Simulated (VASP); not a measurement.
Write the native input for VASP 6.6.1 that does the following.

```
Task                   : single point
Functional             : PBEsol
Potentials or basis    : VASP PAW PBE potentials, release 64 (Co)
Cutoff                 : 520 eV
k mesh                 : 11 × 11 × 15
Occupations            : fermi-dirac, width 0.05 eV
Spin                   : collinear spin, ferromagnetic start
Starting moments       : [1.657, 1.698, 1.698] μB
Dipole correction      : no
Further INCAR settings : ALGO = Normal; EDIFF = 1e-06; NBANDS = 24
```

The structure of Co lies in POSCAR:

```
Co
1.0
    3.8495866902      0.0000000000      0.0000000000
   -1.9247933451      3.3338398678      0.0000000000
    0.0000000000      0.0000000000      2.3715972236
Co
3
Direct
    0.0000000000      1.0000000000      0.0000000000
    0.3333333333      0.6666666667      0.5000000000
    0.6666666667      0.3333333333      0.5000000000
```

This isn't the form of Co at room conditions, which is hcp.

These files were run (other wordings do the same):

INCAR

```
PREC = Accurate ; ENCUT = 520
EDIFF = 1E-6 ; ISMEAR = -1
SIGMA = 0.05 ; LREAL = F
LASPH = T ; NELM = 150
ALGO = Normal ; ISIF = 2
LWAVE = F ; LCHARG = F
ISPIN = 2 ; MAGMOM = 1.657 1.698 1.698
LORBIT = 11 ; LMAXMIX = 4
GGA = PS ; NBANDS = 24
```

KPOINTS

```
Automatic mesh
0
Gamma
  11 11 15
```

Potentials or basis: VASP PAW PBE potentials, release 64 (Co).

Launch:

```console
$ cat potpaw_PBE.64/Co/POTCAR > POTCAR
$ mpirun -np 1 vasp_std > vasp.out
```

It gave:

```
Pressure                                              : 9.2 GPa
Net moment                                            : 4.77 μB per cell
Site moments                                          : Co +1.56, +1.61 (each value once) μB
Valence electrons inside the program's atomic spheres : Co 8.36, 8.47 (each value once)
```

Caveat: the cell stands under pressure; the PAW data sets were made with another functional, which shifts forces and pressure a little.

Wall time 2.3 min on 1 thread of AMD EPYC 9R14 (Zen 4) (shared host), peak memory 0.21 GiB.
